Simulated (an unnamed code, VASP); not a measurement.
One calculation of Al3CoRu2, two programs

```
CELL_PARAMETERS angstrom
-2.09272 3.62470 0.00000
0.00000 0.00000 5.13063
6.27817 3.62470 0.00000
ATOMIC_POSITIONS crystal
Al 0.00000 0.83644 0.33333
Al 0.50000 0.83644 0.83333
Al 0.50000 0.16356 0.16667
Al 0.00000 0.16356 0.66667
Al 0.00000 0.50000 0.00000
Al 0.50000 0.50000 0.50000
Co 0.50000 0.00000 0.50000
Co 0.00000 0.00000 0.00000
Ru 0.00000 0.32851 0.33333
Ru 0.50000 0.32851 0.83333
Ru 0.50000 0.67149 0.16667
Ru 0.00000 0.67149 0.66667
```

Alike in both runs: task single point; functional PBE; k mesh 6 × 4 × 4; occupations gaussian, width 0.2 eV; no spin polarisation.

|  | VASP | unnamed code |
| --- | --- | --- |
| version | VASP 6.6.1 | unnamed code |
| potentials or method | VASP PAW PBE potentials, release 64 (Al, Co, Ru_pv), cutoff 520 eV | scalar-relativistic, plane waves, PAW |
| valence electrons in the cell | 92 | 116 |

|  | VASP | unnamed code | unnamed code less VASP |
| --- | --- | --- | --- |
| gap on the k mesh at the Fermi level (eV) | none | none | - |
| pressure (GPa) | 0.0 | 0.1 | +0.04 |
| traceless stress, the component that is largest in VASP (GPa) | 0.06 | 0.07 | +0.007 |
| rms of the force components (eV/Å) | 0.006 | 0.007 | +0.0015 |

Atom by atom the forces differ by 0.002 eV/Å (rms over components). A gap of «none» marks a metal or a gap that the smearing closes. VASP's potentials hold 92 valence electrons a cell and the unnamed code's 116, so a difference there can come from the potentials and not from the codes.

How long it took:

|  | VASP | unnamed code |
| --- | --- | --- |
| wall time | not given | 8.6 s |
| run on | 1 core | 1 thread |
| processor | Intel Xeon 6975P-C | AMD EPYC 9R45 (Zen 5) |
| launch command | `mpirun -np 1 vasp_std > vasp.out` | `dft run input.yaml --threads 1 --pin off --max-ram 2560MiB --backend cpu --events-out ev --progress --plain --runs-dir out` |

Each run was timed once on a shared host, so it is rough. A time includes anything else that the run computed. The unnamed code was a development build.
